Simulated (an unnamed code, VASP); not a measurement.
**La2Bi8Rh in VASP and in the unnamed code**

```
Rh La Bi
1.0
     4.90872    0.00000    0.00000
     0.00000    4.90872    0.00000
     0.00000    0.00000   12.89766
Rh La Bi
1 2 8
Direct
  0.00000 0.00000 0.00000
  0.00000 0.00000 0.30627
  0.00000 0.00000 0.69373
  0.50000 0.00000 0.50000
  0.00000 0.50000 0.50000
  0.50000 0.00000 0.11788
  0.00000 0.50000 0.11788
  0.50000 0.00000 0.88212
  0.00000 0.50000 0.88212
  0.50000 0.50000 0.30368
  0.50000 0.50000 0.69632
```

Alike in both runs: task single point; functional r2SCAN; k mesh 7 × 7 × 3; occupations gaussian, width 0.1265 eV; no spin polarisation.

|  | VASP | unnamed code |
| --- | --- | --- |
| version | VASP 6.6.1 | unnamed code |
| potentials or method | VASP PAW PBE potentials, release 64 (Rh_pv, La, Bi_d) | PAW plane waves |
| plane-wave cutoff (eV) | 520 | 500 |
| valence electrons in the cell | 157 | 159 |

```csv
,VASP,unnamed code,unnamed code less VASP
pressure (GPa),4.4,4.3,-0.02
"traceless stress, the component that is largest in VASP (GPa)",1.68,1.68,-0.005
rms of the force components (eV/Å),0.201,0.196,-0.0045
```

VASP's potentials were made for PBE, not for r2SCAN. Atom by atom the forces differ by 0.009 eV/Å (rms over components). VASP's potentials hold 157 valence electrons a cell and the unnamed code's 159, so a difference there can come from the potentials and not from the codes.

Neither program's run includes spin-orbit coupling.
